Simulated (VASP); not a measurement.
# BaTlN (Amm2) in VASP: relaxation of cell and atoms with PBE

Aim: the relaxation of cell and atoms of BaTlN with PBE.

Program: VASP 6.6.1. These are calculated values, not measurements. Logs are shortened: lines on timing, memory, paths and dates and some standing lists are left out, and cuts for length are marked.

**1. The cell of the first run**

It takes space group Amm2 (No. 38, orthorhombic). Conventional cell: a = 3.891 Å, b = 8.090 Å, c = 6.005 Å, α = 90.00°, β = 90.00°, γ = 90.00°. Ba (site symmetry mm2) has 2 N at 2.01 Å within 2.7 Å. Tl (site symmetry mm2) has 4 Ba at 2.93 to 4.05 Å and 4 N at 3.12 to 4.07 Å and 2 Tl at 3.89 Å within 4.1 Å. Within 2.7 Å of N (site symmetry mm2) lie 2 Ba at 2.01 Å.

The cell was generated, and may not be a known phase.

**2. Relaxation of cell and atoms, PBE**

Contents of INCAR:

```
SYSTEM = BaTlN
PREC     = Accurate       ! precision mode
ENCUT    = 600            ! plane-wave cutoff, eV
EDIFF    = 1E-7           ! SCF threshold, eV
ISMEAR   = 0              ! smearing method
SIGMA    = 0.15           ! smearing width, eV
LREAL    = .False.        ! projectors in reciprocal space
LASPH    = .True.         ! aspherical terms in the spheres
NELM     = 120            ! most SCF steps
ALGO     = Normal         ! electronic algorithm
ISIF     = 3              ! what is computed and relaxed
LWAVE    = .False.        ! write WAVECAR
LCHARG   = .False.        ! write CHGCAR
GGA      = PE             ! functional
IBRION   = 2              ! ionic algorithm
NSW      = 36             ! ionic steps
EDIFFG   = -0.08          ! ionic threshold
GGA_COMPAT= .False.      
NELMIN   = 4
```

Contents of KPOINTS:

```
regular mesh
0
Gamma
  4 3 3
  0 0 0
```

Contents of POSCAR:

```
BaTlN
1.0
    3.8914076300      0.0000000000      0.0000000000
    0.0000000000      4.0448090700      3.0023190100
    0.0000000000     -4.0448090700      3.0023190100
Ba Tl N
1 1 1
Direct
    0.5000000000      0.6598502000      0.6598502000
    0.5000000000      0.1714199800      0.1714199800
    0.0000000000      0.5769893800      0.5769893800
```

Potentials or basis: VASP PAW PBE potentials, release 64 (Ba_sv, Tl_d, N).

Command:

```bash
$ cat potpaw_PBE.64/Ba_sv/POTCAR potpaw_PBE.64/Tl_d/POTCAR potpaw_PBE.64/N/POTCAR > POTCAR
$ mpirun -np 1 vasp_std > vasp.out
```

OUTCAR:

```text
SYSTEM = BaTlN
   PREC = Accurate
   ENCUT = 600
   EDIFF = 1E-7
   ISMEAR = 0
   LREAL = .False.
   LASPH = .True.
   NELM = 120
   ISIF = 3
   GGA = PE
   IBRION = 2
   NSW = 36
   EDIFFG = -0.08
   NELMIN = 4

 ion  position               nearest neighbor table
   1  0.500  0.660  0.660-   3 2.01   3 2.01   2 2.93   2 3.07   2 4.05   2 4.05
   2  0.500  0.171  0.171-   1 2.93   1 3.07   1 4.05   1 4.05
   3  0.000  0.577  0.577-   1 2.01   1 2.01

  LATTYP: Found a base centered orthorhombic cell.
 ALAT       =     6.0046380200
 B/A-ratio  =     1.3472282781
 C/A-ratio  =     0.6480669804

  Lattice vectors:

 A1 = (   0.0000000000,   4.0448090700,   3.0023190100)
 A2 = (   0.0000000000,  -4.0448090700,   3.0023190100)
 A3 = (   3.8914076300,   0.0000000000,   0.0000000000)

Analysis of symmetry for initial positions (statically):
=====================================================================
 Subroutine PRICEL returns:
 Original cell was already a primitive cell.

 Routine SETGRP: Setting up the symmetry group for a
 base centered orthorhombic supercell.

 Subroutine GETGRP returns: Found  4 space group operations
 (whereof  4 operations were pure point group operations)
 out of a pool of  8 trial point group operations.

The static configuration has the point symmetry C_2v.

Analysis of symmetry for dynamics (positions and initial velocities):
=====================================================================
 Subroutine PRICEL returns:
 Original cell was already a primitive cell.

 Routine SETGRP: Setting up the symmetry group for a
 base centered orthorhombic supercell.

 Subroutine GETGRP returns: Found  4 space group operations
 (whereof  4 operations were pure point group operations)
 out of a pool of  8 trial point group operations.

The dynamic configuration has the point symmetry C_2v.

 Subroutine INISYM returns: Found  4 space group operations
 (whereof  4 operations are pure point group operations),
 and found     1 'primitive' translations

----------------------------------------------------------------------------------------

                                     Primitive cell

  volume of cell :      94.5130

  direct lattice vectors                    reciprocal lattice vectors
     3.891407630  0.000000000  0.000000000     0.256976420  0.000000000  0.000000000
     0.000000000  4.044809070  3.002319010     0.000000000  0.123615229  0.166537932
     0.000000000 -4.044809070  3.002319010     0.000000000 -0.123615229  0.166537932

  length of vectors
     3.891407630  5.037300850  5.037300850     0.256976420  0.207402044  0.207402044

  position of ions in fractional coordinates (direct lattice)
     0.500000000  0.659850200  0.659850200
     0.500000000  0.171419980  0.171419980
     0.000000000  0.576989380  0.576989380

  ion indices of the primitive-cell ions
   primitive index   ion index
                 1           1
                 2           2
                 3           3

----------------------------------------------------------------------------------------

 KPOINTS: regular mesh

Automatic generation of k-mesh.
 Grid dimensions read from file:
 generate k-points for:    4    3    3

 Generating k-lattice:

  Cartesian coordinates                     Fractional coordinates (reciprocal lattice)
     0.064244105  0.000000000  0.000000000     0.250000000  0.000000000  0.000000000
     0.000000000  0.041205076  0.055512644     0.000000000  0.333333333  0.000000000
     0.000000000 -0.041205076  0.055512644     0.000000000  0.000000000  0.333333333

  Length of vectors
     0.064244105  0.069134015  0.069134015

  Shift w.r.t. Gamma in fractional coordinates (k-lattice)
     0.000000000  0.000000000  0.000000000

 Subroutine IBZKPT returns following result:
 ===========================================

 Found     12 irreducible k-points:

 Following reciprocal coordinates:
            Coordinates               Weight
  0.000000  0.000000  0.000000      1.000000
  0.250000  0.000000  0.000000      2.000000
  0.500000  0.000000  0.000000      1.000000
  0.000000  0.333333 -0.000000      4.000000
  0.250000  0.333333 -0.000000      8.000000
  0.500000  0.333333 -0.000000      4.000000
  0.000000  0.333333  0.333333      2.000000
  0.250000  0.333333  0.333333      4.000000
  0.500000  0.333333  0.333333      2.000000
  0.000000 -0.333333  0.333333      2.000000
  0.250000 -0.333333  0.333333      4.000000
  0.500000 -0.333333  0.333333      2.000000
   k-points           NKPTS =     12   k-points in BZ     NKDIM =     12   number of bands    NBANDS=     18
   number of dos      NEDOS =    301   number of ions     NIONS =      3
   total plane-waves  NPLWV =  51200
   dimension x,y,z NGX =    32 NGY =   40 NGZ =   40
   dimension x,y,z NGXF=    64 NGYF=   80 NGZF=   80
   ions per type =               1   1   1
   NGX,Y,Z   is equivalent  to a cutoff of  13.67, 13.20, 13.20 a.u.
   NGXF,Y,Z  is equivalent  to a cutoff of  27.34, 26.40, 26.40 a.u.
 SYSTEM =  BaTlN
   PREC   = accura    normal or accurate (medium, high low for compatibility)
   ISTART =      0    job   : 0-new  1-cont  2-samecut
   ICHARG =      2    charge: 1-file 2-atom 10-const
   ISPIN  =      1    spin polarized calculation?
   LNONCOLLINEAR =      F non collinear calculations
   LSORBIT =      F    spin-orbit coupling
   LASPH  =      T    aspherical Exc in radial PAW
   ENCUT  =  600.0 eV  44.10 Ry    6.64 a.u.   7.77 10.06 10.06*2*pi/ulx,y,z
   NELM   =    120;   NELMIN=  4; NELMDL= -5     # of ELM steps
   EDIFF  = 0.1E-06   stopping-criterion for ELM
   LREAL  =      F    real-space projection
   EDIFFG = -.8E-01   stopping-criterion for IOM
   NSW    =     36    number of steps for IOM
   IBRION =      2    ionic relax: 0-MD 1-quasi-New 2-CG
   NFREE  =      1    steps in history (QN), initial steepest desc. (CG)
   ISIF   =      3    stress and relaxation
   ISYM   =      2    0-nonsym 1-usesym 2-fastsym
   POTIM  = 0.5000    time-step for ionic-motion
   TEBEG  =    0.0;   TEEND  =   0.0 temperature during run
   PSTRESS=    0.0 pullay stress
   NELECT =      28.0000    total number of electrons
   NUPDOWN=      -1.0000    fix difference up-down
   EMIN   =  10.00;   EMAX   =-10.00  energy-range for DOS
   EFERMI =   0.00;   METHOD = LEGACY
   ISMEAR =     0;   SIGMA  =   0.15  broadening in eV -4-tet -1-fermi 0-gaus
   EFERMI_NEDOS =   21; number of points for ismear=-14 and -15
   IALGO  =     38    algorithm
   IMIX   =      4    mixing-type and parameters
     AMIX     =   0.40;   BMIX     =  1.00
     AMIX_MAG =   1.60;   BMIX_MAG =  1.00
  volume/ion in A,a.u.               =      31.50       212.60
  Fermi-wavevector in a.u.,A,eV,Ry     =   1.091349  2.062351 16.205118  1.191043
  Thomas-Fermi vector in A             =   2.227592
   LORBIT       =      0    0 simple, 1 ext, 2 COOP (PROOUT), +10 PAW based schemes
   GGA     = PE    functional components
   LHFCALC =     F    Hartree Fock is set to
   AEXX    =    0.0000 exact exchange contribution
   IVDW    =     0    specifies the selected vdW correction
   LEPSILON=     F    determine dielectric tensor
   LRPA    =     F    only Hartree local field effects (RPA)
 conjugate gradient relaxation of ions
 non-spin polarized calculation
 Gauss-broadening in eV      SIGMA  =   0.15
  energy-cutoff  :      600.00
  volume of cell :       94.51
 maximum number of plane-waves:      3166
 NGX is ok and might be reduce to    32
   NGX = 15   NGY = 21   NGZ = 21

--------------------------------------- Ionic step        1  -------------------------------------------

 number of electron      27.9999997 magnetization

 Free energy of the ion-electron system (eV)
  ---------------------------------------------------
  ext. energy  EPLUGINS =         0.00000000
  ---------------------------------------------------
  free energy    TOTEN  =        -7.62072021 eV

  energy without entropy =       -7.58666568  energy(sigma->0) =       -7.60369295

------------------------ aborting loop because EDIFF is reached ----------------------------------------

  FORCE on cell =-STRESS in cart. coord.  units (eV):
  Direction    XX          YY          ZZ          XY          YZ          ZX
  --------------------------------------------------------------------------------------
  -------------------------------------------------------------------------------------
  Total       17.2923737     -0.3509385     10.1450763      0.0000000      0.0000000      0.0000000
  in kB      293.1390057     -5.9490835    171.9785634      0.0000000      0.0000000      0.0000000
  external PRESSURE =     153.0561619 kB  Pullay stress =       0.0000000 kB
[... 92 lines left out ...]
  FREE ENERGIE OF THE ION-ELECTRON SYSTEM (eV)
  ---------------------------------------------------
  free  energy   TOTEN  =        -9.6106730072 eV

  energy  without entropy=       -9.5536714819  energy(sigma->0) =       -9.58217224

[... ionic steps 4 to 15 ...]

--------------------------------------- Ionic step       16  -------------------------------------------

 number of electron      28.0000001 magnetization

------------------------ aborting loop because EDIFF is reached ----------------------------------------

  FORCE on cell =-STRESS in cart. coord.  units (eV):
  Direction    XX          YY          ZZ          XY          YZ          ZX
  --------------------------------------------------------------------------------------
  -------------------------------------------------------------------------------------
  Total        0.0491172      0.0538216      0.4188445      0.0000000      0.0000000      0.0000000
  in kB        0.8327810      0.9125435      7.1014975      0.0000000      0.0000000      0.0000000
  external PRESSURE =       2.9489407 kB  Pullay stress =       0.0000000 kB
[... 59 lines left out ...]
  energy  without entropy=      -12.0988218239  energy(sigma->0) =      -12.09882189

--------------------------------------- Ionic step       18  -------------------------------------------

 number of electron      28.0000000 magnetization

 Free energy of the ion-electron system (eV)
  ---------------------------------------------------
  ext. energy  EPLUGINS =         0.00000000
  ---------------------------------------------------
  free energy    TOTEN  =       -12.10012337 eV

  energy without entropy =      -12.10012327  energy(sigma->0) =      -12.10012332

 E-fermi :   2.9815     XC(G=0):  -8.3860

 val. band max:        2.4675767125   @ k =   0.5000  -0.3333   0.3333
 cond. band min:       3.5136131861   @ k =   0.0000   0.3333  -0.0000
 fundamental gap:      1.0460364737
 Fermi energy:         2.9815499316

 k-point     1 :       0.0000    0.0000    0.0000
  band No.  band energies     occupation
      1     -25.0436      2.00000
      2     -11.3053      2.00000
      3     -10.4173      2.00000
      4      -9.6560      2.00000
      5      -8.9429      2.00000
      6      -8.2401      2.00000
[... 10 lines left out ...]
     17       5.8436      0.00000
     18       6.0140      0.00000
[... 259 lines left out ...]
  FREE ENERGIE OF THE ION-ELECTRON SYSTEM (eV)
  ---------------------------------------------------
  free  energy   TOTEN  =       -12.1001233652 eV

  energy  without entropy=      -12.1001232700  energy(sigma->0) =      -12.10012332

 reached required accuracy - stopping structural energy minimisation
```

Run time: 6.6 min. Hardware: 1 thread of Intel Xeon 8481C, shared host; peak memory 0.26 GiB.

Results:

| Item | Value |
| --- | --- |
| Free energy | -12.1001 eV |
| Relaxed volume | 31.89 Å³/atom |
| Relaxed cell | a = 3.654 Å, b = 5.119 Å, c = 5.119 Å, α = 92.63°, β = 90.00°, γ = 90.00° |
| Space group after relaxing (to 0.1 Å) | Amm2 (No. 38) |
| Energy gained by relaxing | 1493.1 meV/atom |
| Ionic steps | 18 |
| Pressure after relaxing | 0.0 GPa |
| Largest force after relaxing | 0.034 eV/Å |
| Band gap on the k mesh | 1.05 eV (least direct gap 1.25 eV) |

Forces on the atoms (eV/Å):
```
Ba   0.000  0.000 -0.016
Tl   0.000  0.000  0.034
N    0.000  0.000 -0.018
```

The path:
| step | energy change (eV) | largest force (eV/Å) | pressure (GPa) | volume (Å³) |
| --- | --- | --- | --- | --- |
| 1 | 0.0000 | 1.7017 | 15.31 | 94.51 |
| 2 | -1.8114 | 0.7510 | -2.40 | 139.71 |
| 3 | -1.9900 | 1.4770 | 0.25 | 125.06 |
| 4 | -1.9924 | 1.4215 | -0.02 | 126.20 |
| 5 | -2.2801 | 1.5161 | -0.83 | 128.87 |
| 6 | -2.6116 | 1.1796 | -2.55 | 133.15 |
| 7 | -2.9046 | 1.4565 | -2.23 | 126.12 |
| 8 | -3.4163 | 2.0301 | -0.37 | 105.41 |
| 9 | -3.6586 | 1.9551 | -0.34 | 101.53 |
| 10 | -4.1439 | 0.8707 | 2.15 | 90.42 |
| 11 | -4.3585 | 0.6046 | 1.04 | 92.18 |
| 12 | -4.4728 | 0.2455 | 0.00 | 94.42 |
| 13 | -4.4738 | 0.2409 | -0.08 | 94.63 |
| 14 | -4.4738 | 0.2391 | -0.10 | 94.71 |
| 15 | -4.4756 | 0.1533 | 0.08 | 94.61 |
| 16 | -4.4764 | 0.0509 | 0.29 | 94.50 |
| 17 | -4.4781 | 0.0371 | 0.20 | 94.93 |
| 18 | -4.4794 | 0.0343 | 0.02 | 95.67 |

Final structure:
```
Ba Tl N
1.0
     3.65423    0.00000    0.00000
     0.00000    3.70215    3.53574
     0.00000   -3.70215    3.53574
Ba Tl N
1 1 1
Cartesian
  1.8271 0.0000 5.0298
  1.8271 0.0000 1.6751
  0.0000 0.0000 3.2536
```

Caveat: the k points lie up to 0.43 Å⁻¹ apart in the final cell; spin-orbit coupling is left out, which moves the levels of the heavy elements; the relaxation stopped at a loose force limit of 0.08 eV/Å, so its end isn't a converged minimum. A k mesh can miss the band edges.
